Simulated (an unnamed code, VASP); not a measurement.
## Cd4Te3Se: VASP beside the unnamed code

File POSCAR:

```
Cd4Te3Se
1.0
    6.5151397000      0.0000000000      0.0000000000
    0.0000000000      6.5151397000      0.0000000000
    0.0000000000      0.0000000000      6.5151397000
Cd Te Se
4 3 1
Direct
    0.2587110000      0.7412890000      0.2587110000
    0.2587110000      0.2587110000      0.7412890000
    0.7412890000      0.7412890000      0.7412890000
    0.7412890000      0.2587110000      0.2587110000
    0.5000000000      0.0000000000      0.0000000000
    0.0000000000      0.0000000000      0.5000000000
    0.0000000000      0.5000000000      0.0000000000
    0.5000000000      0.5000000000      0.5000000000
```

Contents of INCAR.step1:

```
SYSTEM = Cd4Te3Se
PREC = Accurate ; ENCUT = 550
ISMEAR = 0 ; SIGMA = 0.02
LREAL = .False. ; LASPH = .True.
NELM = 120 ; NBANDS = 46
GGA = PE ; ALGO = Normal
EDIFF = 1E-5 ; LWAVE = .True.
LCHARG = .False. ; GGA_COMPAT = .False.
```

The input INCAR.step2:

```
SYSTEM = Cd4Te3Se
PREC = Accurate ; ENCUT = 550
EDIFF = 1E-6 ; ISMEAR = 0
SIGMA = 0.02 ; LREAL = .False.
LASPH = .True. ; NELM = 120
ALGO = Normal ; ISIF = 2
LWAVE = .False. ; LCHARG = .False.
METAGGA = R2SCAN ; LMIXTAU = .True.
NBANDS = 46 ; ISTART = 1
GGA_COMPAT = .False.
```

The input KPOINTS:

```
regular mesh
0
Gamma
  6 6 6
  0 0 0
```

Input for the unnamed code:

```yaml
crystal:
  lattice:
    - [6.5151397, 0.0, 0.0]
    - [0.0, 6.5151397, 0.0]
    - [0.0, 0.0, 6.5151397]
  atoms:
    - { symbol: Cd, position: [0.258711, 0.741289, 0.258711] }
    - { symbol: Cd, position: [0.258711, 0.258711, 0.741289] }
    - { symbol: Cd, position: [0.741289, 0.741289, 0.741289] }
    - { symbol: Cd, position: [0.741289, 0.258711, 0.258711] }
    - { symbol: Te, position: [0.5, 0.0, 0.0] }
    - { symbol: Te, position: [0.0, 0.0, 0.5] }
    - { symbol: Te, position: [0.0, 0.5, 0.0] }
    - { symbol: Se, position: [0.5, 0.5, 0.5] }
basis:
  ecutwfc: 500
kpoints:
  mp_grid: { grid: [6, 6, 6] }
  band_path: { path: [VBM, CBM], npoints: 2 }
hamiltonian:
  xc: r2scan
scf:
  occupations: { method: gaussian, width: 0.02 }
output:
  forces: false
  stress: false
  eigenvalues: true
checkpoint:
  read: start.run
  write: ck
  compress: false
  write_wavefunctions: false
  write_every: 100000
```

Alike in both runs: task single point; functional r2SCAN; k mesh 6 × 6 × 6; occupations gaussian, width 0.02 eV; no spin polarisation.

|  | VASP | unnamed code |
| --- | --- | --- |
| version | VASP 6.6.1 | unnamed code |
| potentials or method | VASP PAW PBE potentials, release 64 (Cd, Te, Se) | scalar-relativistic, plane waves, PAW |
| plane-wave cutoff (eV) | 550 | 500 |
| valence electrons in the cell | 72 | 144 |

|  | VASP | unnamed code | unnamed code less VASP |
| --- | --- | --- | --- |
| gap on the k mesh at the Fermi level (eV) | 0.94 | 0.95 | +0.010 |
| least direct gap on the mesh (eV) | 0.94 | 0.95 | +0.010 |

VASP's potentials were made for PBE, not for r2SCAN. With one functional, cell and mesh, what is left measures potentials, basis and numerics. VASP's potentials hold 72 valence electrons a cell and the unnamed code's 144, so a difference there can come from the potentials and not from the codes.

Neither program's run includes spin-orbit coupling.

Run times:

- unnamed code: 29 s of wall time on 4 threads of an Intel Xeon Platinum 8488C (Sapphire Rapids), started by `dft run input.yaml --threads 4 --pin off --max-ram 8192MiB --backend cpu --events-out ev --progress --plain --runs-dir out`.

Each time is that of a single run on a host shared with other jobs, which can slow it. A time includes anything else that the run computed. The unnamed code was a development build.
